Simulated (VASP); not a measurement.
Write the native input for VASP 6.6.1 that does the following.

```yaml
Task: relaxation of the atoms
Functional: PBE
Potentials_or_basis: VASP PAW PBE potentials, release 64 (Al, Cu, N)
Cutoff: 520 eV
k_mesh: 1 × 1 × 1, shifted
Occupations: fermi-dirac, width 0.01 eV
Spin: no spin polarisation
Dipole_correction: no
Further_INCAR_settings: LREAL = Auto; ALGO = Normal; EDIFF = 1e-07; IBRION = 2; EDIFFG = -0.03; NSW = 100
```

The structure of Al15CuN16 (a cell with a defect) lies in POSCAR:

```
Al15CuN16
1.0
    6.2595139100      0.0000000600      0.0000000000
   -3.1297570100      5.4208980300      0.0000000000
    0.0000000000      0.0000000000     10.0348065900
Al Cu N
15 1 16
Direct
    0.3333333300      0.1666666700      0.2496176900
    0.3333333300      0.1666666700      0.7496176900
    0.1666666700      0.3333333300      0.9996176900
    0.3333333300      0.6666666700      0.2496176900
    0.1666666700      0.8333333300      0.4996176900
    0.3333333300      0.6666666700      0.7496176900
    0.1666666700      0.8333333300      0.9996176900
    0.8333333300      0.1666666700      0.2496176900
    0.6666666700      0.3333333300      0.4996176900
    0.8333333300      0.1666666700      0.7496176900
    0.6666666700      0.3333333300      0.9996176900
    0.8333333300      0.6666666700      0.2496176900
    0.6666666700      0.8333333300      0.4996176900
    0.8333333300      0.6666666700      0.7496176900
    0.6666666700      0.8333333300      0.9996176900
    0.1666666700      0.3333333300      0.4996176900
    0.3333333300      0.1666666700      0.4403823100
    0.1666666700      0.3333333300      0.1903823100
    0.3333333300      0.1666666700      0.9403823100
    0.1666666700      0.3333333300      0.6903823100
    0.3333333300      0.6666666700      0.4403823100
    0.1666666700      0.8333333300      0.1903823100
    0.3333333300      0.6666666700      0.9403823100
    0.1666666700      0.8333333300      0.6903823100
    0.8333333300      0.1666666700      0.4403823100
    0.6666666700      0.3333333300      0.1903823100
    0.8333333300      0.1666666700      0.9403823100
    0.6666666700      0.3333333300      0.6903823100
    0.8333333300      0.6666666700      0.4403823100
    0.6666666700      0.8333333300      0.1903823100
    0.8333333300      0.6666666700      0.9403823100
    0.6666666700      0.8333333300      0.6903823100
```

One way to write it, as run:

INCAR

```
SYSTEM = Al15CuN16
  PREC = Accurate
  ENCUT = 520
  EDIFF = 1E-7
  ISMEAR = -1
  SIGMA = 0.01
  LREAL = Auto
  LASPH = .TRUE.
  NELM = 60
  ALGO = Normal
  ISIF = 2
  LWAVE = .FALSE.
  LCHARG = .FALSE.
  GGA = PE
  IBRION = 2
  NSW = 100
  EDIFFG = -0.03
```

KPOINTS

```
Automatic mesh
0
Gamma
  1 1 1
  0.25 0.25 0.25
```

Potentials or basis: VASP PAW PBE potentials, release 64 (Al, Cu, N).

The run is started by

```sh
$ cat potpaw_PBE.64/Al/POTCAR potpaw_PBE.64/Cu/POTCAR potpaw_PBE.64/N/POTCAR > POTCAR
$ mpirun -np 1 vasp_std > vasp.out
```

It gave:

```
Energy gained by relaxing    : 7.5 meV/atom
Ionic steps                  : 8
Pressure after relaxing      : 0.8 GPa
Largest force after relaxing : 0.017 eV/Å
```

Caveat: the k points lie up to 1.16 Å⁻¹ apart, too coarse for converged energies, forces and pressures.

Wall time 16 min on 1 thread of Intel(R) Xeon(R) Platinum 8259CL CPU @ 2.50GHz (Skylake/Cascade Lake), with other jobs on the host, peak memory 0.5 GiB.
